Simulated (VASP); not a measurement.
# LiCl (Fm-3m) in VASP: a series of runs, part 2 of 2

VASP 6.6.1.

### 4 Elastic constants, PBEsol

This run uses another cell than the first one, of 14.04 Å³/atom.

INCAR reads:

```
SYSTEM = LiCl
ALGO = Normal
EDIFF = 1E-8
ENCUT = 600
GGA = PS
IBRION = 6
ISIF = 3
ISMEAR = 0
LASPH = .TRUE.
LCHARG = .FALSE.
LREAL = .FALSE.
LWAVE = .FALSE.
NELM = 60
NFREE = 2
NSW = 1
POTIM = 0.015
PREC = Accurate
SIGMA = 0.01
```

KPOINTS reads:

```
k-points
0
G
  8 8 8
  0 0 0
```

POSCAR reads:

```
LiCl
1.0
    0.0000000000      2.4121806362      2.4121806362
    2.4121806362      0.0000000000      2.4121806362
    2.4121806362      2.4121806362      0.0000000000
Li Cl
1 1
Direct
    0.0000000000      0.0000000000      0.0000000000
    0.5000000000      0.5000000000      0.5000000000
```

Potentials or basis: VASP PAW PBE potentials, release 64 (Li_sv, Cl).

On the command line:

```console
cat potpaw_PBE.64/Li_sv/POTCAR potpaw_PBE.64/Cl/POTCAR > POTCAR
mpirun -np 1 vasp_std > vasp.out
```

OUTCAR:

```text
SYSTEM = LiCl
   EDIFF = 1E-8
   ENCUT = 600
   GGA = PS
   IBRION = 6
   ISIF = 3
   ISMEAR = 0
   LASPH = .TRUE.
   LREAL = .FALSE.
   NELM = 60
   NFREE = 2
   NSW = 1
   POTIM = 0.015
   PREC = Accurate

 ion  position               nearest neighbor table
   1  0.000  0.000  0.000-   2 2.41   2 2.41   2 2.41   2 2.41   2 2.41   2 2.41
   2  0.500  0.500  0.500-   1 2.41   1 2.41   1 2.41   1 2.41   1 2.41   1 2.41

  LATTYP: Found a face centered cubic cell.
 ALAT       =     4.8243612724

  Lattice vectors:

 A1 = (   0.0000000000,   2.4121806362,   2.4121806362)
 A2 = (   2.4121806362,   0.0000000000,   2.4121806362)
 A3 = (   2.4121806362,   2.4121806362,   0.0000000000)

Analysis of symmetry for initial positions (statically):
=====================================================================
 Subroutine PRICEL returns:
 Original cell was already a primitive cell.

 Routine SETGRP: Setting up the symmetry group for a
 face centered cubic supercell.

 Subroutine GETGRP returns: Found 48 space group operations
 (whereof 48 operations were pure point group operations)
 out of a pool of 48 trial point group operations.

The static configuration has the point symmetry O_h .

Analysis of symmetry for dynamics (positions and initial velocities):
=====================================================================
 Subroutine PRICEL returns:
 Original cell was already a primitive cell.

 Routine SETGRP: Setting up the symmetry group for a
 face centered cubic supercell.

 Subroutine GETGRP returns: Found 48 space group operations
 (whereof 48 operations were pure point group operations)
 out of a pool of 48 trial point group operations.

The dynamic configuration has the point symmetry O_h .

 Subroutine INISYM returns: Found 48 space group operations
 (whereof 48 operations are pure point group operations),
 and found     1 'primitive' translations

----------------------------------------------------------------------------------------

                                     Primitive cell

  volume of cell :      28.0711

  direct lattice vectors                    reciprocal lattice vectors
     0.000000000  2.412180636  2.412180636    -0.207281326  0.207281326  0.207281326
     2.412180636  0.000000000  2.412180636     0.207281326 -0.207281326  0.207281326
     2.412180636  2.412180636  0.000000000     0.207281326  0.207281326 -0.207281326

  length of vectors
     3.411338571  3.411338571  3.411338571     0.359021788  0.359021788  0.359021788

[... 240 lines left out ...]

------------------------ aborting loop because EDIFF is reached ----------------------------------------
[... 67 lines left out ...]
--------------------------------------- Ionic step       17  -------------------------------------------

 number of electron      10.0000008 magnetization

 Free energy of the ion-electron system (eV)
  ---------------------------------------------------
  ext. energy  EPLUGINS =         0.00000000
  ---------------------------------------------------
  free energy    TOTEN  =        -7.55337733 eV

  energy without entropy =       -7.55337733  energy(sigma->0) =       -7.55337733

 E-fermi :   2.1844     XC(G=0):  -9.7337

 val. band max:        2.0884458353   @ k =   0.0000   0.0000   0.0000
 cond. band min:       8.8096489249   @ k =   0.5000   0.0000   0.0000
 fundamental gap:      6.7212030896
 Fermi energy:         2.1843652671

 k-point     1 :       0.0000    0.0000    0.0000
  band No.  band energies     occupation
      1     -40.5079      2.00000
      2     -12.0656      2.00000
      3       2.0881      2.00000
      4       2.0884      2.00000
      5       2.0884      2.00000
      6       9.4247      0.00000
      7      13.9992      0.00000
      8      13.9992      0.00000
      9      14.0005      0.00000
[... 265 lines left out ...]
 k-point    24 :      -0.3750    0.2500    0.1250
  band No.  band energies     occupation
      1     -40.4988      2.00000
      2     -11.0074      2.00000
      3      -1.3137      2.00000
      4       0.2660      2.00000
      5       1.2778      2.00000
      6      10.4889      0.00000
      7      11.5399      0.00000
      8      12.9322      0.00000
      9      14.9025      0.00000

 [... further k-points ...]

------------------------ aborting loop because EDIFF is reached ----------------------------------------

  FORCE on cell =-STRESS in cart. coord.  units (eV):
  Direction    XX          YY          ZZ          XY          YZ          ZX
  --------------------------------------------------------------------------------------
  -------------------------------------------------------------------------------------
  Total        1.2219959      1.2182665      1.2182665     -0.0000000     -0.0000000      0.0000000
  in kB       69.7462486     69.5333910     69.5333910     -0.0000000     -0.0000000      0.0000000
  external PRESSURE =      69.6043435 kB  Pullay stress =       0.0000000 kB
[... 17 lines left out ...]
  FREE ENERGIE OF THE ION-ELECTRON SYSTEM (eV)
  ---------------------------------------------------
  free  energy   TOTEN  =        -7.5533773307 eV

  energy  without entropy=       -7.5533773307  energy(sigma->0) =       -7.55337733

 INTERNAL STRAIN TENSORS FROM STRAINED CELLS
 ============================================

 INTERNAL STRAIN TENSOR FOR ION    1 for displacements in x,y,z  (eV/Angst):
          X           Y           Z          XY          YZ          ZX
  --------------------------------------------------------------------------------
  x    -0.00000    -0.00000    -0.00000    -0.00000    -0.00000    -0.00000
  y     0.00000     0.00000     0.00000     0.00000    -0.00000     0.00000
  z    -0.00000     0.00000     0.00000    -0.00000     0.00000     0.00000

 INTERNAL STRAIN TENSORS FROM DISPLACED ATOMS
 ============================================

 INTERNAL STRAIN TENSOR FOR ION    1 for displacements in x,y,z  (eV/Angst):
          X           Y           Z          XY          YZ          ZX
  --------------------------------------------------------------------------------
  x     0.00000     0.00000     0.00000     0.00000     0.00000     0.00000
  y     0.00000     0.00000     0.00000     0.00000     0.00000     0.00000
  z     0.00000     0.00000     0.00000     0.00000     0.00000     0.00000

 INTERNAL STRAIN TENSOR FOR ION    2 for displacements in x,y,z  (eV/Angst):
          X           Y           Z          XY          YZ          ZX
  --------------------------------------------------------------------------------
  x     0.00000     0.00000     0.00000     0.00000     0.00000     0.00000
  y     0.00000     0.00000     0.00000     0.00000     0.00000     0.00000
  z     0.00000     0.00000     0.00000     0.00000     0.00000     0.00000

 Eigenvectors and eigenvalues of the dynamical matrix
 ----------------------------------------------------

   1 f  =    9.163900 THz    57.578481 2PiTHz  305.674796 cm-1    37.898827 meV
             X         Y         Z           dx          dy          dz
      0.000000  0.000000  0.000000     0.000000    0.914167    0.000000
      2.412181  2.412181  2.412181     0.000000   -0.405339    0.000000
[... 21 lines left out ...]
   6 f/i=    0.009704 THz     0.060971 2PiTHz    0.323684 cm-1     0.040132 meV
             X         Y         Z           dx          dy          dz
      0.000000  0.000000  0.000000     0.000000    0.000000   -0.405339
      2.412181  2.412181  2.412181     0.000000    0.000000   -0.914167

--------------------------------------------------------------------------------------------------------

 ELASTIC MODULI CONTR FROM IONIC RELAXATION (kBar)
 Direction    XX          YY          ZZ          XY          YZ          ZX
 --------------------------------------------------------------------------------
 XX           0.0000      0.0000      0.0000      0.0000      0.0000      0.0000
 YY           0.0000      0.0000      0.0000      0.0000      0.0000      0.0000
 ZZ           0.0000      0.0000      0.0000      0.0000      0.0000      0.0000
 XY           0.0000      0.0000      0.0000      0.0000      0.0000      0.0000
 YZ           0.0000      0.0000      0.0000      0.0000      0.0000      0.0000
 ZX           0.0000      0.0000      0.0000      0.0000      0.0000      0.0000
 --------------------------------------------------------------------------------

 TOTAL ELASTIC MODULI (kBar)
 Direction    XX          YY          ZZ          XY          YZ          ZX
 --------------------------------------------------------------------------------
 XX        1184.7016    255.5129    255.5129     -0.0000     -0.0000     -0.0000
 YY         255.5129   1184.7016    255.5129      0.0000     -0.0000     -0.0000
 ZZ         255.5129    255.5129   1184.7016     -0.0000     -0.0000     -0.0000
 XY          -0.0000      0.0000     -0.0000    329.3200      0.0000      0.0000
 YZ          -0.0000     -0.0000     -0.0000      0.0000    329.3200      0.0000
 ZX          -0.0000     -0.0000     -0.0000      0.0000      0.0000    329.3200
 --------------------------------------------------------------------------------
```

stdout:

```text
POSCAR found type information on POSCAR LiCl
 POSCAR found :  2 types and       2 ions
 scaLAPACK will be used
 -----------------------------------------------------------------------------
|                                                                             |
|                                                                             |
|     You enforced a specific xc type in the INCAR file but a different       |
|     I HOPE YOU KNOW WHAT YOU ARE DOING!                                     |
|                                                                             |
[... 33 lines left out ...]
 Finite differences progress:
 bond charge predicted
 Finite differences progress:
 bond charge predicted
 Finite differences progress:
 bond charge predicted
 Finite differences progress:
 bond charge predicted
 Finite differences progress:
 bond charge predicted
 Finite differences progress:
```

Run time: 7.5 min. Hardware: 1 thread of Intel Xeon Platinum 8259CL at 2.50GHz (Skylake/Cascade Lake), shared host; peak memory 0.22 GiB.

Results:

```yaml
Elastic_constants_C11_C12_C44: 125, 33, 33 GPa
Voigt_bulk_modulus: 63 GPa
Highest_phonon_frequency_at_Γ_LO-TO_splitting_left_out: 306 cm⁻¹
```

Phonon frequencies in cm⁻¹ (negative: imaginary):
```tsv
q point	frequencies
(0.000, 0.000, 0.000)	0 0 0 306 306 306
```

Elastic tensor in Voigt notation (GPa, in the Cartesian axes of the cell as first typed):
```
125  33  33   0   0   0
 33 125  33   0   0   0
 33  33 125   0   0   0
  0   0   0  33   0   0
  0   0   0   0  33   0
  0   0   0   0   0  33
```

Clamped-ion elastic tensor (GPa):
```
125  33  33   0   0   0
 33 125  33   0   0   0
 33  33 125   0   0   0
  0   0   0  33   0   0
  0   0   0   0  33   0
  0   0   0   0   0  33
```

Pressure term: the cell is under a pressure of 7.0 GPa, the mean of the first three numbers on OUTCAR's first "in kB" line. That line isn't among those quoted here. By convention, VASP's IBRION = 6 tables give the curvature of the energy in logarithmic strain, while the moduli and stability follow from the slopes of stress against strain. In a stressed cell the two differ by the pressure in the nine constants of the upper-left block (C11, C12, …, C33). So 7.0 GPa was added to those nine, and the others, such as C44, are unchanged. That makes C11 125 GPa in place of 118, and the Voigt bulk modulus 63 GPa in place of 57. The table in the OUTCAR excerpt is as VASP printed it.

Caveat: the cell is under stress, which shifts elastic constants; the cutoff is under 1.25 times the usual one of these potentials, so pressure, stress and relaxed cells hold a basis-set (Pulay) error; the PAW data sets were made with another functional, which shifts forces and pressure a little.
